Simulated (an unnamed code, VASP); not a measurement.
# Bi in VASP and in the unnamed code

File POSCAR:

```
Bi
1.0
    3.6583430000      0.0000000000      0.0000000000
   -1.8291710000      3.1682240000      0.0000000000
    0.0000000000      0.0000000000      5.6993400000
Bi
2
Direct
    0.3333300000      0.6666700000      0.2500000000
    0.6666600000      0.3333300000      0.7500000000
```

INCAR.step1

```
SYSTEM = Bi
PREC     = Accurate       ! precision mode
ENCUT    = 520            ! plane-wave cutoff, eV
ISMEAR   = -1             ! smearing method
SIGMA    = 0.1            ! smearing width, eV
LREAL    = .FALSE.        ! projectors in reciprocal space
LASPH    = .TRUE.         ! aspherical terms in the spheres
NELM     = 60             ! most SCF steps
NBANDS   = 22             ! bands
GGA      = PE             ! functional
ALGO     = Normal         ! electronic algorithm
EDIFF    = 1E-4           ! SCF threshold, eV
LWAVE    = .TRUE.         ! write WAVECAR
LCHARG   = .FALSE.        ! write CHGCAR
```

The input INCAR.step2:

```
SYSTEM = Bi
PREC     = Accurate       ! precision mode
ENCUT    = 520            ! plane-wave cutoff, eV
EDIFF    = 1E-6           ! SCF threshold, eV
ISMEAR   = -1             ! smearing method
SIGMA    = 0.1            ! smearing width, eV
LREAL    = .FALSE.        ! projectors in reciprocal space
LASPH    = .TRUE.         ! aspherical terms in the spheres
NELM     = 60             ! most SCF steps
ALGO     = Normal         ! electronic algorithm
ISIF     = 2              ! what is computed and relaxed
LWAVE    = .FALSE.        ! write WAVECAR
LCHARG   = .TRUE.         ! write CHGCAR
METAGGA  = R2SCAN         ! meta-GGA
LMIXTAU  = .TRUE.       
LELF     = .TRUE.         ! ELF
LVHAR    = .TRUE.       
NBANDS   = 22             ! bands
ISTART   = 1
```

KPOINTS

```
Automatic mesh
0
G
  11 11 6
  0 0 0
```

Input for the unnamed code:

```yaml
crystal:
  lattice:
    - [3.658343, 0.0, 0.0]
    - [-1.829171, 3.168224, 0.0]
    - [0.0, 0.0, 5.69934]
  atoms:
    - { symbol: Bi, position: [0.33333, 0.66667, 0.25] }
    - { symbol: Bi, position: [0.66666, 0.33333, 0.75] }
  symmetry: { tolerance: 0.0003 }
kpoints:
  mp_grid: { grid: [11, 11, 6], shift: [0, 0, 0] }
  band_path:
    path:
      - [0.0, 0.0, 0.0]
      - [0.5, 0.0, 0.0]
      - [0.33333333, 0.33333333, 0.0]
      - [0.0, 0.0, 0.0]
      - [0.0, 0.0, 0.5]
      - [0.5, 0.0, 0.5]
      - [0.33333333, 0.33333333, 0.5]
      - [0.0, 0.0, 0.5]
      - [0.5, 0.0, 0.5]
      - [0.5, 0.0, 0.0]
      - [0.33333333, 0.33333333, 0.5]
    npoints: 6
magnetization:
  spin_polarized: false
scf:
  occupations: { method: fermi_dirac }
  lower_state_search: "off"
  max_iter: 200
hamiltonian:
  pseudopotentials: { kind: paw }
  xc: r2scan
basis:
  ecutwfc: 500
  fft_grid_basis: typed
output:
  forces: true
  stress: true
  eigenvalues: true
  bader: true
  populations: true
  elf: true
  write_potential: true
  volumetric_format: npy
  dos:
    e_range: [-12, 8]
    de: 0.05
    projected: { site_lists: { Bi: [Bi] } }
checkpoint:
  read: saved_state
```

Alike in both runs: task single point; functional r2SCAN; k mesh 11 × 11 × 6; no spin polarisation.

|  | VASP | unnamed code |
| --- | --- | --- |
| version | VASP 6.6.1 | unnamed code |
| potentials or method | VASP PAW PBE potentials, release 64 (Bi_d) | PAW plane waves |
| plane-wave cutoff (eV) | 520 | 500 |
| occupations | fermi-dirac, width 0.1 eV | fermi-dirac |
| valence electrons in the cell | 30 | 30 |

```tsv
	VASP	unnamed code	unnamed code less VASP
pressure (GPa)	-2.8	-2.8	+0.04
traceless stress, the component that is largest in VASP (GPa)	1.41	1.41	-0.001
```

VASP's potentials were made for PBE, not for r2SCAN. The unnamed code's warnings: structure snapped to symmetry.

Spin-orbit coupling is off throughout.
